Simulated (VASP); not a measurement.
Set up this calculation in VASP 6.6.1, as the native input.

```yaml
Task: single point
Functional: PBEsol
Potentials_or_basis: VASP PAW PBE potentials, release 64 (Sn_d, Se)
Cutoff: 500 eV
k_mesh: 4 × 4 × 4
Occupations: gaussian, width 0.01 eV
Spin: no spin polarisation
Dipole_correction: no
Further_INCAR_settings: ALGO = Normal; EDIFF = 1e-06; NBANDS = 17
```

The structure of SnSe lies in POSCAR:

```
SnSe
1.0
    0.0000000000      3.0100000000      3.0100000000
    3.0100000000      0.0000000000      3.0100000000
    3.0100000000      3.0100000000      0.0000000000
Sn Se
1 1
Direct
   -0.0000641596      0.0035045644     -0.0094352375
    0.5000964452      0.4947319598      0.5141829891
```

The input as run:

INCAR

```
SYSTEM = SnSe
PREC = Accurate
ENCUT = 500
EDIFF = 1E-6
ISMEAR = 0
SIGMA = 0.01
LREAL = .FALSE.
LASPH = .TRUE.
NELM = 120
ALGO = Normal
ISIF = 2
LWAVE = .FALSE.
LCHARG = .TRUE.
GGA = PS
LELF = .TRUE.
LVHAR = .TRUE.
NBANDS = 17
GGA_COMPAT = .FALSE.
```

KPOINTS

```
regular mesh
0
G
  4 4 4
  0 0 0
```

Potentials or basis: VASP PAW PBE potentials, release 64 (Sn_d, Se).

Launch:

```bash
$ cat potpaw_PBE.64/Sn_d/POTCAR potpaw_PBE.64/Se/POTCAR > POTCAR
$ mpirun -np 1 vasp_std > vasp.out
```

It gave:

The pressure is -3.1 GPa and the largest force is 0.026 eV/Å. The band gap on the k mesh is 0.61 eV.

Caveat: the k points lie up to 0.45 Å⁻¹ apart; semilocal functionals underestimate gaps, and a narrow one can read as zero; the PAW data sets were made with another functional, which shifts forces and pressure a little; spin-orbit coupling is left out, which moves the levels of the heavy elements.

Wall time 27 s on 1 thread of AMD EPYC 7R13 Processor (Zen 3), on a shared host, peak memory 0.16 GiB.
